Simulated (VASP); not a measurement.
## BiTe: single point with r2SCAN

The system is BiTe.

```
Bi Te
1.0
     0.00000    3.31906    3.31906
     3.31906    0.00000    3.31906
     3.31906    3.31906    0.00000
Bi Te
1 1
Cartesian
  0.0000 0.0000 0.0000
  3.3191 3.3191 3.3191
```

| Property | Result |
| --- | --- |
| Program | VASP 6.6.1 |
| Task | single point |
| Functional | r2SCAN |
| Potentials or basis | VASP PAW PBE potentials, release 64 (Bi_d, Te) |
| Cutoff | 550 eV |
| k mesh | 7 × 7 × 7 |
| Occupations | fermi-dirac, width 0.01 eV |
| Spin | collinear spin |
| Starting moments | [0.5, 0.0] μB |
| Dipole correction | no |
| Further INCAR settings | ALGO = Normal; EDIFF = 1e-06; NBANDS = 22 |

```json
{"Pressure": "-3.3 GPa", "Net moment": "0.00 μB per cell", "Valence electrons inside the program's atomic spheres": "Bi 12.62; Te 3.33"}
```

Levels at points of the mesh, in eV from the Fermi level:
Spin up:
| k point | band 6 | band 7 | band 8 | band 9 | band 10 | band 11 | band 12 | band 13 | band 14 | band 15 |
| --- | --- | --- | --- | --- | --- | --- | --- | --- | --- | --- |
| (0.00, 0.00, 0.00) | -13.65 | -8.63 | -2.62 | -2.62 | -2.62 | 2.04 | 2.04 | 2.04 | 5.10 | 5.10 |
Spin down:
| k point | band 8 | band 9 | band 10 | band 11 | band 12 | band 13 |
| --- | --- | --- | --- | --- | --- | --- |
| (0.00, 0.00, 0.00) | -2.62 | -2.62 | -2.62 | 2.04 | 2.04 | 2.04 |

It took 4.2 min on 1 thread of Intel Xeon 8481C, on a shared host, peak memory 0.28 GiB.

Caveat: the cell stands under tension; the PAW data sets were made with another functional, which shifts forces and pressure a little; spin-orbit coupling is left out, which moves the levels of the heavy elements.
